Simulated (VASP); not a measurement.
A run of VASP 6.6.1:

Contents of POSCAR:

```
Lu
1.0
    3.8900000000      0.0000000000      0.0000000000
    0.0000000000      3.8900000000      0.0000000000
    0.0000000000      0.0000000000      3.8900000000
Lu
2
Direct
    0.0000000000      0.0000000000      0.0000000000
    0.5000000000      0.5000000000      0.5000000000
```

INCAR.step1

```
ALGO = Normal
EDIFF = 1E-4
ENCUT = 600
GGA = PE
ISMEAR = -1
LASPH = True
LCHARG = False
LREAL = False
LWAVE = True
NELM = 100
PREC = Accurate
SIGMA = 0.1
```

Contents of INCAR.step2:

```
ALGO = Normal
EDIFF = 1E-6
EDIFFG = -0.01
ENCUT = 600
IBRION = 2
ISIF = 3
ISMEAR = -1
ISTART = 1
LASPH = True
LCHARG = False
LMIXTAU = True
LREAL = False
LWAVE = False
METAGGA = R2SCAN
NELM = 100
NSW = 80
PREC = Accurate
SIGMA = 0.1
```

File KPOINTS:

```
k-points
0
Gamma
  6 6 6
```

Potentials or basis: VASP PAW PBE potentials, release 64 (Lu).

Launch:

```sh
$ cat potpaw_PBE.64/Lu/POTCAR > POTCAR
$ cp INCAR.step1 INCAR
$ mpirun -np 1 vasp_std > vasp.out
$ cp INCAR.step2 INCAR
$ mpirun -np 1 vasp_std > vasp.out
```

Hardware: 1 thread of Intel(R) Xeon(R) Platinum 8488C (Sapphire Rapids), on a shared host.

**Question.** Estimate the wall time of this run.

**Answer.** Run time: 4.9 min on 1 thread of Intel(R) Xeon(R) Platinum 8488C (Sapphire Rapids), on a shared host, peak memory 0.2 GiB. Counts: k points 20, ion steps 4.
